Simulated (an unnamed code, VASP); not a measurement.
KCl in VASP and in the unnamed code

```
K Cl
1.0
     0.00000    3.03933    3.05453
     3.03933    0.00000    3.05453
     3.03933    3.03933    0.00000
K Cl
1 1
Direct
  0.00000 0.00000 0.00000
  0.50000 0.50000 0.50000
```

Change from the starting cell: z stretched by +0.5 %, x and y held.

Alike in both runs: task single point; functional LDA; k mesh 6 × 6 × 6; no spin polarisation.

|  | VASP | unnamed code |
| --- | --- | --- |
| version | VASP 6.6.1 | unnamed code |
| potentials or method | VASP PAW LDA potentials, release 64 (K_sv, Cl), cutoff 520 eV | all-electron LAPW, scalar-relativistic |
| occupations | gaussian, width 0.01 eV | fixed |

```csv
,VASP,unnamed code,unnamed code less VASP
gap on the k mesh at the Fermi level (eV),5.09,5.09,-0.003
pressure (GPa),-0.1,-0.1,-0.09
"traceless stress, the component that is largest in VASP (GPa)",-0.17,-0.17,+0.004
```

LDA's correlation is that of Perdew and Zunger in VASP and of Perdew and Wang (1992) in the unnamed code. The unnamed code ran all-electron here, and VASP with PAW potentials.

Cost of the runs:

- unnamed code: 3.9 s of wall time on 1 thread of an Intel Xeon Platinum 8488C (Sapphire Rapids), started by `dft run input.yaml --threads 1 --pin off --max-ram 3072MiB --backend cpu --events-out ev --progress --plain --runs-dir out`.

Each run was timed once on a host shared with other jobs, which can slow it. A run may also have computed things that aren't shown. The unnamed code was a development build. These times show the scale of the cost.
